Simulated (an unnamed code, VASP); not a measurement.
In3As in VASP and in the unnamed code

```
In As
1.0
    -2.36743    2.36743    4.58862
     2.36743   -2.36743    4.58862
     2.36743    2.36743   -4.58862
In As
3 1
Direct
  0.75000 0.25000 0.50000
  0.25000 0.75000 0.50000
  0.50000 0.50000 0.00000
  0.00000 0.00000 0.00000
```

Change from the starting cell: species swapped into the CdPd3 type (I4/mmm, No. 139).

Alike in both runs: functional PBE; k mesh 6 × 6 × 6; occupations gaussian, width 0.1 eV; no spin polarisation.

The unnamed code relaxed the structure, and its values are those at the end. VASP's run is a single point on that final structure, the one shown.

|  | VASP | unnamed code |
| --- | --- | --- |
| version | VASP 6.6.1 | unnamed code |
| potentials or method | VASP PAW PBE potentials, release 64 (In_d, As) | scalar-relativistic, plane waves, PAW |
| plane-wave cutoff (eV) | 520 | 420 |
| valence electrons in the cell | 44 | 54 |

VASP gave:

* gap on the k mesh at the Fermi level (eV): none
* pressure (GPa): 0.0

Problem. Which values does the unnamed code return?

Solution. gap on the k mesh at the Fermi level (eV): none; pressure (GPa): 0.1.

A gap of «none» marks a metal or a gap that the smearing closes. VASP's potentials hold 44 valence electrons a cell and the unnamed code's 54, so a difference there can come from the potentials and not from the codes.

How long it took:

- unnamed code: 24 s of wall time on 1 thread of an Arm Neoverse V2, started by `dft run input.yaml --threads 1 --pin off --max-ram 2560MiB --backend cpu --events-out ev --progress --plain --runs-dir out`.

Each time is that of a single run on a host shared with other jobs, which can slow it. The unnamed code's time covers its whole relaxation, of 5 steps. The unnamed code was a development build.
